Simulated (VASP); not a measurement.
# Pd3PtS8 (P-3m1) in VASP: notebook

Runs on Pd3PtS8. Level: PBE. Tasks: single point.

All numbers are computed with VASP 6.6.1; they aren't measurements. Logs are shortened: lines on timing, memory, paths and dates and some standing lists are left out, and cuts for length are marked.

### Step 1. The cell of the first run

Symmetry: P-3m1, No. 164, trigonal system. Conventional cell: a = 7.149 Å, b = 7.149 Å, c = 5.638 Å, α = 90.00°, β = 90.00°, γ = 120.00°. Within 3.2 Å of Pd (site symmetry 2/m) lie 6 S at 2.41 Å. Within 3.2 Å of Pt (site symmetry -3m) lie 6 S at 2.41 Å. S (site symmetry m) has 2 Pd at 2.41 Å and 1 Pt at 2.41 Å and 3 S at 3.23 Å within 3.3 Å. Within 3.3 Å of S (site symmetry 3m) lie 3 Pd at 2.41 Å and 3 S at 3.23 Å.

### Step 2. Single point, PBE

INCAR

```
  PREC = Accurate
  ENCUT = 500
  EDIFF = 1E-6
  ISMEAR = 0
  SIGMA = 0.1
  LREAL = F
  LASPH = T
  NELM = 120
  ALGO = Normal
  ISIF = 2
  LWAVE = F
  LCHARG = T
  GGA = PE
  LELF = T
  LVHAR = T
  NBANDS = 56
  GGA_COMPAT = F
```

KPOINTS

```
regular mesh
0
Gamma
  3 3 4
```

POSCAR

```
Pd3PtS8
1.0
    7.1487611800      0.0000000000      0.0000000000
   -3.5743805900      6.1910087900      0.0000000000
    0.0000000000      0.0000000000      5.6375031400
Pd Pt S
3 1 8
Direct
    0.5000000000      0.5000000000      0.0000000000
    0.5000000000      0.0000000000      0.0000000000
    0.0000000000      0.5000000000      0.0000000000
    0.0000000000      0.0000000000      0.0000000000
    0.8333333300      0.6666666700      0.7796640400
    0.8333333300      0.1666666700      0.7796640400
    0.3333333300      0.6666666700      0.7796640400
    0.3333333300      0.1666666700      0.7796640400
    0.6666666700      0.8333333300      0.2203359600
    0.6666666700      0.3333333300      0.2203359600
    0.1666666700      0.8333333300      0.2203359600
    0.1666666700      0.3333333300      0.2203359600
```

Potentials or basis: VASP PAW PBE potentials, release 64 (Pd, Pt, S).

The run is started by

```
$ cat potpaw_PBE.64/Pd/POTCAR potpaw_PBE.64/Pt/POTCAR potpaw_PBE.64/S/POTCAR > POTCAR
$ mpirun -np 1 vasp_std > vasp.out
```

OUTCAR:

```text
PREC = Accurate
   ENCUT = 500
   EDIFF = 1E-6
   ISMEAR = 0
   LREAL = F
   LASPH = T
   NELM = 120
   ISIF = 2
   GGA = PE

 ion  position               nearest neighbor table
   1  0.500  0.500  0.000-   5 2.41  12 2.41   9 2.41   8 2.41  10 2.41   7 2.41
   2  0.500  0.000  0.000-   6 2.41  11 2.41  10 2.41   7 2.41   8 2.41   9 2.41
   3  0.000  0.500  0.000-   7 2.41  10 2.41   6 2.41  11 2.41   5 2.41  12 2.41
   4  0.000  0.000  0.000-   8 2.41   9 2.41   5 2.41  12 2.41  11 2.41   6 2.41
   5  0.833  0.667  0.780-   1 2.41   4 2.41   3 2.41
   6  0.833  0.167  0.780-   2 2.41   3 2.41   4 2.41
   7  0.333  0.667  0.780-   3 2.41   2 2.41   1 2.41
   8  0.333  0.167  0.780-   4 2.41   1 2.41   2 2.41
   9  0.667  0.833  0.220-   4 2.41   1 2.41   2 2.41
  10  0.667  0.333  0.220-   3 2.41   2 2.41   1 2.41
  11  0.167  0.833  0.220-   2 2.41   3 2.41   4 2.41
  12  0.167  0.333  0.220-   1 2.41   4 2.41   3 2.41

  LATTYP: Found a hexagonal cell.
 ALAT       =     7.1487611800
 C/A-ratio  =     0.7885986114

  Lattice vectors:

 A1 = (   7.1487611800,   0.0000000000,   0.0000000000)
 A2 = (  -3.5743805900,   6.1910087900,   0.0000000000)
 A3 = (   0.0000000000,   0.0000000000,   5.6375031400)

Analysis of symmetry for initial positions (statically):
=====================================================================
 Subroutine PRICEL returns:
 Original cell was already a primitive cell.

 Routine SETGRP: Setting up the symmetry group for a
 hexagonal supercell.

 Subroutine GETGRP returns: Found 12 space group operations
 (whereof 12 operations were pure point group operations)
 out of a pool of 24 trial point group operations.

The static configuration has the point symmetry D_3d.

Analysis of symmetry for dynamics (positions and initial velocities):
=====================================================================
 Subroutine PRICEL returns:
 Original cell was already a primitive cell.

 Routine SETGRP: Setting up the symmetry group for a
 hexagonal supercell.

 Subroutine GETGRP returns: Found 12 space group operations
 (whereof 12 operations were pure point group operations)
 out of a pool of 24 trial point group operations.

The dynamic configuration has the point symmetry D_3d.

 Subroutine INISYM returns: Found 12 space group operations
 (whereof 12 operations are pure point group operations),
 and found     1 'primitive' translations

----------------------------------------------------------------------------------------

                                     Primitive cell

  volume of cell :     249.5049

  direct lattice vectors                    reciprocal lattice vectors
     7.148761180  0.000000000  0.000000000     0.139884376  0.080762282  0.000000000
    -3.574380590  6.191008790  0.000000000     0.000000000  0.161524565  0.000000000
     0.000000000  0.000000000  5.637503140     0.000000000  0.000000000  0.177383493

  length of vectors
     7.148761180  7.148761182  5.637503140     0.161524565  0.161524565  0.177383493

  position of ions in fractional coordinates (direct lattice)
     0.500000000  0.500000000  0.000000000
     0.500000000  0.000000000  0.000000000
     0.000000000  0.500000000  0.000000000
     0.000000000  0.000000000  0.000000000
     0.833333330  0.666666670  0.779664040
     0.833333330  0.166666670  0.779664040
     0.333333330  0.666666670  0.779664040
     0.333333330  0.166666670  0.779664040
     0.666666670  0.833333330  0.220335960
     0.666666670  0.333333330  0.220335960
     0.166666670  0.833333330  0.220335960
     0.166666670  0.333333330  0.220335960

  ion indices of the primitive-cell ions
   primitive index   ion index
                 1           1
                 2           2
                 3           3
                 4           4
                 5           5
                 6           6
                 7           7
                 8           8
                 9           9
                10          10
                11          11
                12          12

----------------------------------------------------------------------------------------

 KPOINTS: regular mesh

Automatic generation of k-mesh.
 Grid dimensions read from file:
 generate k-points for:    3    3    4

 Generating k-lattice:

  Cartesian coordinates                     Fractional coordinates (reciprocal lattice)
     0.046628125  0.026920761  0.000000000     0.333333333  0.000000000  0.000000000
     0.000000000  0.053841522  0.000000000     0.000000000  0.333333333  0.000000000
     0.000000000  0.000000000  0.044345873     0.000000000  0.000000000  0.250000000

  Length of vectors
     0.053841522  0.053841522  0.044345873

  Shift w.r.t. Gamma in fractional coordinates (k-lattice)
     0.000000000  0.000000000  0.000000000

 Subroutine IBZKPT returns following result:
 ===========================================

 Found     10 irreducible k-points:

 Following reciprocal coordinates:
            Coordinates               Weight
  0.000000  0.000000  0.000000      1.000000
  0.333333 -0.000000  0.000000      6.000000
  0.333333  0.333333  0.000000      2.000000
  0.000000  0.000000  0.250000      2.000000
  0.333333 -0.000000  0.250000      6.000000
  0.000000  0.333333  0.250000      6.000000
  0.333333  0.333333  0.250000      4.000000
  0.000000  0.000000  0.500000      1.000000
  0.333333 -0.000000  0.500000      6.000000
  0.333333  0.333333  0.500000      2.000000
   k-points           NKPTS =     10   k-points in BZ     NKDIM =     10   number of bands    NBANDS=     56
   number of dos      NEDOS =    301   number of ions     NIONS =     12
   total plane-waves  NPLWV = 122472
   dimension x,y,z NGX =    54 NGY =   54 NGZ =   42
   dimension x,y,z NGXF=   108 NGYF=  108 NGZF=   84
   ions per type =               3   1   8
   NGX,Y,Z   is equivalent  to a cutoff of  12.56, 12.56, 12.39 a.u.
   NGXF,Y,Z  is equivalent  to a cutoff of  25.12, 25.12, 24.77 a.u.
 SYSTEM =  unknown system
   PREC   = accura    normal or accurate (medium, high low for compatibility)
   ISTART =      0    job   : 0-new  1-cont  2-samecut
   ICHARG =      2    charge: 1-file 2-atom 10-const
   ISPIN  =      1    spin polarized calculation?
   LNONCOLLINEAR =      F non collinear calculations
   LSORBIT =      F    spin-orbit coupling
   LASPH  =      T    aspherical Exc in radial PAW
   ENCUT  =  500.0 eV  36.75 Ry    6.06 a.u.  13.03 13.03 10.28*2*pi/ulx,y,z
   NELM   =    120;   NELMIN=  2; NELMDL= -5     # of ELM steps
   EDIFF  = 0.1E-05   stopping-criterion for ELM
   LREAL  =      F    real-space projection
   EDIFFG = 0.1E-04   stopping-criterion for IOM
   NSW    =      0    number of steps for IOM
   IBRION =     -1    ionic relax: 0-MD 1-quasi-New 2-CG
   NFREE  =      0    steps in history (QN), initial steepest desc. (CG)
   ISIF   =      2    stress and relaxation
   ISYM   =      2    0-nonsym 1-usesym 2-fastsym
   POTIM  = 0.5000    time-step for ionic-motion
   TEBEG  =    0.0;   TEEND  =   0.0 temperature during run
   PSTRESS=    0.0 pullay stress
   NELECT =      88.0000    total number of electrons
   NUPDOWN=      -1.0000    fix difference up-down
   EMIN   =  10.00;   EMAX   =-10.00  energy-range for DOS
   EFERMI =   0.00;   METHOD = LEGACY
   ISMEAR =     0;   SIGMA  =   0.10  broadening in eV -4-tet -1-fermi 0-gaus
   EFERMI_NEDOS =   21; number of points for ismear=-14 and -15
   IALGO  =     38    algorithm
   IMIX   =      4    mixing-type and parameters
     AMIX     =   0.40;   BMIX     =  1.00
     AMIX_MAG =   1.60;   BMIX_MAG =  1.00
  volume/ion in A,a.u.               =      20.79       140.31
  Fermi-wavevector in a.u.,A,eV,Ry     =   1.156670  2.185789 18.203030  1.337885
  Thomas-Fermi vector in A             =   2.293288
   LORBIT       =      0    0 simple, 1 ext, 2 COOP (PROOUT), +10 PAW based schemes
   GGA     = PE    functional components
   LHFCALC =     F    Hartree Fock is set to
   AEXX    =    0.0000 exact exchange contribution
   IVDW    =     0    specifies the selected vdW correction
   LEPSILON=     F    determine dielectric tensor
   LRPA    =     F    only Hartree local field effects (RPA)
 non-spin polarized calculation
 Gauss-broadening in eV      SIGMA  =   0.10
  energy-cutoff  :      500.00
  volume of cell :      249.50
 maximum number of plane-waves:      6360
 NGX is ok and might be reduce to    54
   NGX = 27   NGY = 27   NGZ = 21

 number of electron      87.9999994 magnetization

 Free energy of the ion-electron system (eV)
  ---------------------------------------------------
  ext. energy  EPLUGINS =         0.00000000
  ---------------------------------------------------
  free energy    TOTEN  =       -57.39310671 eV

  energy without entropy =      -57.39310671  energy(sigma->0) =      -57.39310671

 E-fermi :   4.9369     XC(G=0):  -9.7778

 val. band max:        4.5271060114   @ k =   0.3333  -0.0000   0.0000
 cond. band min:       5.3500988640   @ k =   0.3333   0.3333   0.0000
 fundamental gap:      0.8229928526
 Fermi energy:         4.9369447377

 k-point     1 :       0.0000    0.0000    0.0000
  band No.  band energies     occupation
      1      -9.4704      2.00000
      2      -7.9232      2.00000
      3      -7.9232      2.00000
      4      -7.8324      2.00000
      5      -7.7995      2.00000
      6      -7.7995      2.00000
[... 48 lines left out ...]
     55      10.5921      0.00000
     56      10.7082      0.00000

 k-point     2 :       0.3333   -0.0000    0.0000
  band No.  band energies     occupation
      1      -9.1829      2.00000
      2      -8.4491      2.00000
      3      -7.9990      2.00000
      4      -7.9967      2.00000
      5      -7.7275      2.00000
      6      -7.6190      2.00000
[... 465 lines left out ...]
  band No.  band energies     occupation
      1      -8.6659      2.00000
      2      -8.4523      2.00000
      3      -8.4523      2.00000
      4      -7.7798      2.00000
      5      -7.7798      2.00000
      6      -7.7097      2.00000
[... 48 lines left out ...]
     55      12.0821      0.00000
     56      12.1054      0.00000

------------------------ aborting loop because EDIFF is reached ----------------------------------------

  FORCE on cell =-STRESS in cart. coord.  units (eV):
  Direction    XX          YY          ZZ          XY          YZ          ZX
  --------------------------------------------------------------------------------------
  -------------------------------------------------------------------------------------
  Total       -1.8671137     -1.8671137     -1.2808873      0.0000000      0.0000000      0.0000000
  in kB      -11.9895348    -11.9895348     -8.2251248      0.0000000      0.0000000      0.0000000
  external PRESSURE =     -10.7347315 kB  Pullay stress =       0.0000000 kB

 VOLUME and BASIS-vectors are now :
 -----------------------------------------------------------------------------
  energy-cutoff  :      500.00
  volume of cell :      249.50
      direct lattice vectors                 reciprocal lattice vectors
     7.148761180  0.000000000  0.000000000     0.139884376  0.080762282  0.000000000
    -3.574380590  6.191008790  0.000000000     0.000000000  0.161524565  0.000000000
     0.000000000  0.000000000  5.637503140     0.000000000  0.000000000  0.177383493

 POSITION                                       TOTAL-FORCE (eV/Angst)
 -----------------------------------------------------------------------------------
      1.78719      3.09550      0.00000         0.000000      0.000000      0.000000
      3.57438      0.00000      0.00000         0.000000      0.000000      0.000000
     -1.78719      3.09550      0.00000         0.000000      0.000000      0.000000
      0.00000      0.00000      0.00000         0.000000      0.000000      0.000000
      3.57438      4.12734      4.39536         0.000000      0.082518      0.192531
      5.36157      1.03183      4.39536         0.071463     -0.041259      0.192531
     -0.00000      4.12734      4.39536         0.000000      0.000000      0.172346
      1.78719      1.03183      4.39536        -0.071463     -0.041259      0.192531
      1.78719      5.15917      1.24214         0.071463      0.041259     -0.192531
      3.57438      2.06367      1.24214         0.000000      0.000000     -0.172346
     -1.78719      5.15917      1.24214        -0.071463      0.041259     -0.192531
      0.00000      2.06367      1.24214        -0.000000     -0.082518     -0.192531
 -----------------------------------------------------------------------------------
    total drift:                                0.000000     -0.000000      0.000000

  FREE ENERGIE OF THE ION-ELECTRON SYSTEM (eV)
  ---------------------------------------------------
  free  energy   TOTEN  =       -57.3931067150 eV

  energy  without entropy=      -57.3931067139  energy(sigma->0) =      -57.39310671
```

Wall time 5.8 min (1 thread of Oxide Virtual Turin-like, shared host); peak memory 0.37 GiB.

What came out:

```
Free energy            : -57.3931 eV
Pressure               : -1.1 GPa
Largest force          : 0.209 eV/Å
Band gap on the k mesh : 0.82 eV (least direct gap 0.93 eV)
```

Forces in eV/Å, atoms in the order of the input:
```
Pd   0.000  0.000  0.000
Pd   0.000  0.000  0.000
Pd   0.000  0.000  0.000
Pt   0.000  0.000  0.000
S    0.000  0.083  0.193
S    0.071 -0.041  0.193
S    0.000  0.000  0.172
S   -0.071 -0.041  0.193
S    0.071  0.041 -0.193
S    0.000  0.000 -0.172
S   -0.071  0.041 -0.193
S    0.000 -0.083 -0.193
```

Levels at points of the mesh, in eV from the valence-band top:
```tsv
k point	band 41	band 42	band 43	band 44	band 45	band 46	band 47	band 48
(0.00, 0.00, 0.00)	-1.51	-0.45	-0.45	0.00	1.47	1.54	1.54	2.02
(0.00, 0.00, 0.50)	-1.20	-0.87	-0.54	-0.54	1.70	1.73	1.73	1.77
```

Caveat: spin-orbit coupling is left out, which moves the levels of the heavy elements; this functional lacks dispersion, which binds layers or chains, so the pressure and a relaxed spacing across them are unreliable. A k mesh can miss the band edges.

### Step 3. Single point, PBE

This run uses another cell than the first one, of 23.48 Å³/atom.

INCAR

```
PREC = Accurate ; ENCUT = 500
EDIFF = 1E-6 ; ISMEAR = 0
SIGMA = 0.02 ; LREAL = F
LASPH = T ; NELM = 120
ALGO = Normal ; ISIF = 2
LWAVE = F ; LCHARG = F
GGA = PE ; NBANDS = 56
GGA_COMPAT = F
```

KPOINTS

```
regular mesh
0
Gamma
  6 6 4
```

POSCAR

```
Pd3PtS8
1.0
    7.1225315719      0.0000000000      0.0000000000
   -3.5612657859      6.1682932805      0.0000000000
    0.0000000000      0.0000000000      6.4134827134
Pd Pt S
3 1 8
Direct
    0.5000000000      0.5000000000      0.0000000000
    0.5000000000      0.0000000000      0.0000000000
    0.0000000000      0.5000000000      0.0000000000
    0.0000000000      0.0000000000      0.0000000000
    0.8336877282      0.6673754564      0.8072143436
    0.8336877282      0.1663122718      0.8072143436
    0.3333333333      0.6666666667      0.8071705568
    0.3326245436      0.1663122718      0.8072143436
    0.6673754564      0.8336877282      0.1927856564
    0.6666666667      0.3333333333      0.1928294432
    0.1663122718      0.8336877282      0.1927856564
    0.1663122718      0.3326245436      0.1927856564
```

Potentials or basis: VASP PAW PBE potentials, release 64 (Pd, Pt, S).

The run is started by

```
$ cat potpaw_PBE.64/Pd/POTCAR potpaw_PBE.64/Pt/POTCAR potpaw_PBE.64/S/POTCAR > POTCAR
$ mpirun -np 1 vasp_std > vasp.out
```

It took 11 min on 1 thread of Oxide Virtual Turin-like, shared host; peak memory 0.53 GiB.

Results (log left out):

```
Free energy            : -57.4471 eV
Pressure               : -0.3 GPa
Largest force          : 0.031 eV/Å
Band gap on the k mesh : 0.97 eV (least direct gap 1.09 eV)
```

Forces on the atoms (eV/Å):
```
Pd   0.000  0.000  0.000
Pd   0.000  0.000  0.000
Pd   0.000  0.000  0.000
Pt   0.000  0.000  0.000
S    0.000  0.009  0.030
S    0.008 -0.005  0.030
S    0.000  0.000  0.026
S   -0.008 -0.005  0.030
S    0.008  0.005 -0.030
S    0.000  0.000 -0.026
S   -0.008  0.005 -0.030
S    0.000 -0.009 -0.030
```

Stress tensor (GPa, compression positive):
```
-0.33  0.00  0.00
 0.00 -0.33  0.00
 0.00  0.00 -0.21
```

Levels at points of the mesh, in eV from the valence-band top:
```csv
k point,band 42,band 43,band 44,band 45,band 46,band 47
"(0.00, 0.00, 0.00)",-0.28,-0.21,-0.21,1.92,1.96,1.96
"(0.50, 0.00, 0.00)",-0.30,-0.30,-0.21,1.06,1.18,1.23
"(0.00, 0.00, 0.50)",-0.81,-0.23,-0.23,2.02,2.03,2.03
"(0.50, 0.00, 0.50)",-0.48,-0.36,-0.34,0.98,1.21,1.32
```

Caveat: spin-orbit coupling is left out, which moves the levels of the heavy elements; this functional lacks dispersion, which binds layers or chains, so the pressure and a relaxed spacing across them are unreliable.
